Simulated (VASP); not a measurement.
Ga2SbN:

```
N Sb Ga
1.0
     3.69078    0.00000    0.00000
    -1.84539    3.19631    0.00000
     0.00000    0.00000    6.51646
N Sb Ga
1 1 2
Direct
  0.66667 0.33333 0.99770
  0.33333 0.66667 0.48528
  0.66667 0.33333 0.70127
  0.33333 0.66667 0.06574
```

Base run:

```yaml
Program: VASP 6.6.1
Functional: PBE
Potentials_or_basis: VASP PAW PBE potentials, release 64 (N, Sb, Ga_d)
Cutoff: 600 eV
k_mesh: 6 × 6 × 4
Occupations: gaussian, width 0.5 eV
Spin: no spin polarisation
```

Its results: band gap on the k mesh zero (bands 18 and 19 overlap by 1.32 eV); pressure 3.2 GPa; largest force 0.431 eV/Å.

Question: The run is repeated on the same cell with these changes: occupations from gaussian, width 0.5 eV to tetrahedron. What comes out?

Answer: Band gap on the k mesh zero (bands 18 and 19 overlap by 1.32 eV); pressure 3.7 GPa; largest force 0.416 eV/Å.

Caveats: the cell stands under pressure; spin-orbit coupling is left out, which moves the levels of the heavy elements; so wide a smearing shifts energies and pressures (at least some runs); tetrahedron occupations give inexact forces and stress in metals (at least some runs).

Of two timed runs behind this (PBE single point; inputs of 4 atoms), the shorter needed 38 s of wall time and the longer 59 s, on one MPI rank of Intel Xeon 8481C. Launch command: `mpirun -np 1 vasp_std > vasp.out`. The hosts were shared with other jobs, which can slow a run.
